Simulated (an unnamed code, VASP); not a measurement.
**TiNi: VASP beside the unnamed code**

The input POSCAR:

```
TiNi
1.0
    2.8542937481      0.0000000000      0.0000000000
    0.0000000000      2.8542937481      0.0000000000
    0.0000000000      0.0000000000      2.8542937481
Ti Ni
1 1
Direct
    0.5000000000      0.5000000000      0.5000000000
    0.0000000000      0.0000000000      0.0000000000
```

The input INCAR.step1:

```
SYSTEM = TiNi
ALGO = Normal
EDIFF = 1E-4
ENCUT = 520
GGA = PE
ISMEAR = 0
LASPH = .TRUE.
LCHARG = .FALSE.
LREAL = .FALSE.
LWAVE = .TRUE.
NBANDS = 18
NELM = 80
PREC = Accurate
SIGMA = 0.1
```

File INCAR.step2:

```
SYSTEM = TiNi
ALGO = Normal
EDIFF = 1E-6
ENCUT = 520
ISIF = 2
ISMEAR = 0
ISTART = 1
LASPH = .TRUE.
LCHARG = .FALSE.
LMIXTAU = .TRUE.
LREAL = .FALSE.
LWAVE = .FALSE.
METAGGA = R2SCAN
NBANDS = 18
NELM = 80
PREC = Accurate
SIGMA = 0.1
```

KPOINTS

```
k-points
0
G
  18 18 18
  0 0 0
```

Input for the unnamed code:

```yaml
crystal:
  lattice:
    - [2.8542937481, 0.0, 0.0]
    - [0.0, 2.8542937481, 0.0]
    - [0.0, 0.0, 2.8542937481]
  atoms:
    - { symbol: Ti, position: [0.5, 0.5, 0.5] }
    - { symbol: Ni, position: [0.0, 0.0, 0.0] }
basis:
  ecutwfc: 500
kpoints:
  mp_grid: { grid: [18, 18, 18] }
hamiltonian:
  xc: r2scan
scf:
  occupations: { method: gaussian, width: 0.1 }
output:
  forces: true
  stress: true
  eigenvalues: true
```

Change from the starting cell: equal strain along all axes, cell held, atoms relaxed: -4.5 %.

Alike in both runs: task single point; functional r2SCAN; k mesh 18 × 18 × 18; occupations gaussian, width 0.1 eV; no spin polarisation.

```csv
,VASP,unnamed code
version,VASP 6.6.1,unnamed code
potentials or method,"VASP PAW PBE potentials, release 64 (Ti_sv, Ni), cutoff 520 eV","scalar-relativistic, plane waves, PAW"
valence electrons in the cell,22,30
```

```csv
,VASP,unnamed code,unnamed code less VASP
gap on the k mesh at the Fermi level (eV),none,none,-
pressure (GPa),32.4,31.7,-0.69
```

VASP's potentials were made for PBE, not for r2SCAN. A gap of «none» marks a metal or a gap that the smearing closes. Both programs put the cell under a high pressure, so it lies far from rest at this level. VASP's potentials hold 22 valence electrons a cell and the unnamed code's 30, so a difference there can come from the potentials and not from the codes.

Run times:

|  | VASP | unnamed code |
| --- | --- | --- |
| wall time | not given | 11 s |
| run on | 1 core | 1 thread |
| processor | Intel Xeon Platinum 8259CL (Skylake/Cascade Lake) | Intel Xeon Platinum 8488C (Sapphire Rapids) |
| launch command | `mpirun -np 1 vasp_std > vasp.out` | `dft run input.yaml --threads 1 --pin off --max-ram 2560MiB --backend cpu --events-out ev --progress --plain --runs-dir out` |

Each run was timed once on a shared host, so it is rough. A run may also have computed things that aren't shown. The unnamed code was a development build.
